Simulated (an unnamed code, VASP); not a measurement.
CsHS in VASP and in the unnamed code

```xyz
12
Lattice="-4.1204 4.3068 4.3381 4.1314 -4.3192 4.3590 4.1192 4.3179 -4.3492" Properties=species:S:1:pos:R:3 pbc="T T T"
Cs    4.0446    0.0534    2.2532
Cs    0.0585    0.0695    2.3999
Cs   -0.0036    0.1478    6.4935
Cs   -0.0084    4.4500    2.2884
H     0.7455    2.2238    0.1272
H     2.1356   -3.4562    4.5239
H     1.9975    6.5626   -1.2669
H     3.4268    2.3540    4.4234
S     2.1350   -2.0922    4.5538
S     2.1065    2.2399    0.1063
S     2.0621    2.3923    4.4420
S     1.9615    6.5702    0.0920
```

Alike in both runs: functional PBE; dispersion D3(BJ); k mesh 4 × 4 × 4; occupations gaussian, width 0.02 eV; no spin polarisation.

The unnamed code relaxed the structure, and its values are those at the end. VASP's run is a single point on that final structure, the one shown.

|  | VASP | unnamed code |
| --- | --- | --- |
| version | VASP 6.6.1 | unnamed code |
| potentials or method | VASP PAW PBE potentials, release 64 (Cs_sv, H, S), cutoff 520 eV | scalar-relativistic, plane waves, PAW |
| valence electrons in the cell | 64 | 64 |

The unnamed code gave:

* gap on the k mesh at the Fermi level (eV): 3.07
* least direct gap on the mesh (eV): 3.07
* pressure (GPa): 0.0
* rms of the force components (eV/Å): 0.001

Question: Which values does VASP return?

Answer: gap on the k mesh at the Fermi level (eV): 3.07; least direct gap on the mesh (eV): 3.07; pressure (GPa): -0.1; rms of the force components (eV/Å): 0.037.

Neither program's run includes spin-orbit coupling.

Cost of the runs:

|  | VASP | unnamed code |
| --- | --- | --- |
| wall time | not given | 6.2 min |
| run on | 1 core | 2 threads |
| processor | Intel Xeon 8259CL | Arm Neoverse V2 |
| launch command | `mpirun -np 1 vasp_std > vasp.out` | `dft run input.yaml --threads 2 --pin off --max-ram 5120MiB --backend cpu --events-out ev --progress --plain --runs-dir out` |

Each time is that of a single run on a shared host, so it is rough. The unnamed code's time covers its whole relaxation, of 17 steps. The unnamed code was a development build.
